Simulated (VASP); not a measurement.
A run of VASP 6.6.1 is set up as follows.

The input INCAR:

```
PREC = Accurate
ENCUT = 520
EDIFF = 1E-6
ISMEAR = -1
SIGMA = 0.05
LREAL = False
LASPH = True
NELM = 60
ALGO = Normal
ISIF = 2
LWAVE = False
LCHARG = False
NBANDS = 12
```

The input KPOINTS:

```
Automatic mesh
0
Gamma
  10 10 10
```

The input POSCAR:

```
AlOs
1.0
    2.9979119800      0.0000000000      0.0000000000
    0.0000000000      2.9979119800      0.0000000000
    0.0000000000      0.0000000000      2.9979119800
Al Os
1 1
Direct
    0.0250000000      0.0250000000      0.0250000000
    0.4750000000      0.4750000000      0.4750000000
```

Potentials or basis: VASP PAW LDA potentials, release 64 (Al, Os).

Launch:

```sh
$ cat potpaw_LDA.64/Al/POTCAR potpaw_LDA.64/Os/POTCAR > POTCAR
$ mpirun -np 1 vasp_std > vasp.out
```

(1) What does it give for the pressure?

(2) Predict the largest force.

## Answers

(1) 0.9 GPa.

(2) 2.592 eV/Å.

Caveat: the cell differs from its parent crystal (shortest bond scaled by 1.1); forces of over 1 eV/Å act on the atoms, so gaps and moduli don't describe the material at rest.

Cost: the LDA single point behind this (2 atoms in its input) took 8.2 s of wall time on one MPI rank of Intel Xeon 6975P-C (Granite Rapids). The host was shared, so the time is rough.
